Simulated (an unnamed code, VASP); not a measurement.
## One calculation of ZrMo2C2, two programs

INCAR

```
  PREC = Accurate
  ENCUT = 600
  EDIFF = 1E-7
  ISMEAR = 0
  SIGMA = 0.1
  LREAL = F
  LASPH = T
  NELM = 80
  ALGO = Normal
  ISIF = 3
  LWAVE = F
  LCHARG = F
  GGA = PE
  IBRION = 2
  NSW = 90
  EDIFFG = -0.04
```

The input KPOINTS:

```
regular mesh
0
Gamma
  4 4 4
```

Contents of POSCAR:

```
ZrMo2C2
1.0
    4.3890225400      0.0000000000      0.0000000000
    0.0000000000      4.3890225400      0.0000000000
    0.0000000000      0.0000000000      4.3152035200
Zr Mo C
1 2 2
Direct
    0.0000000000      0.0000000000      0.0000000000
    0.5000000000      0.0000000000      0.5000000000
    0.0000000000      0.5000000000      0.5000000000
    0.5000000000      0.5000000000      0.7559399300
    0.5000000000      0.5000000000      0.2440600700
```

Input for the unnamed code:

```yaml
crystal:
  lattice:
    - [4.38902254, 0.0, 0.0]
    - [0.0, 4.38902254, 0.0]
    - [0.0, 0.0, 4.31520352]
  atoms:
    - { symbol: Zr, position: [0.0, 0.0, 0.0] }
    - { symbol: Mo, position: [0.5, 0.0, 0.5] }
    - { symbol: Mo, position: [0.0, 0.5, 0.5] }
    - { symbol: C, position: [0.5, 0.5, 0.75593993] }
    - { symbol: C, position: [0.5, 0.5, 0.24406007] }
basis:
  ecutwfc: 420
kpoints:
  mp_grid: { grid: [4, 4, 4] }
hamiltonian:
  xc: pbe
scf:
  occupations: { method: gaussian, width: 0.1 }
  lower_state_search: "off"
output:
  forces: true
  stress: true
  eigenvalues: true
relax:
  adjacent_minimum: "off"
  f_tol: 0.04
  max_steps: 70
  cell: { stress_tol: 0.4 }
```

Alike in both runs: task relaxation of cell and atoms; functional PBE; k mesh 4 × 4 × 4; occupations gaussian, width 0.1 eV; no spin polarisation.

|  | VASP | unnamed code |
| --- | --- | --- |
| version | VASP 6.6.1 | unnamed code |
| potentials or method | VASP PAW PBE potentials, release 64 (Zr_sv, Mo_sv, C), cutoff 600 eV | scalar-relativistic, plane waves, PAW |
| valence electrons in the cell | 48 | 48 |

```csv
,VASP,unnamed code,unnamed code less VASP
"gap on the k mesh at the Fermi level, each at its own relaxed structure (eV)",none,none,-
relaxed volume (Å³/atom),12.18,12.16,-0.014
relaxed length of the cell vector where the two differ most in proportion (Å),4.613,4.609,-0.0040
```

A gap of «none» marks a metal or a gap that the smearing closes.

The k mesh is coarse, so the values compare programs but aren't converged. Noted on VASP's run: the volume moved by over 15 %.

Run times:

- unnamed code: 44 s of wall time on 1 thread of an Intel Xeon at 2.7 GHz, started by `dft run input.yaml --threads 1 --pin off --max-ram 2560MiB --backend cpu --events-out ev --progress --plain --runs-dir out`.

Each run was timed once on a host shared with other jobs, which can slow it. The unnamed code's time covers its whole relaxation, of 9 steps. The unnamed code was a development build.
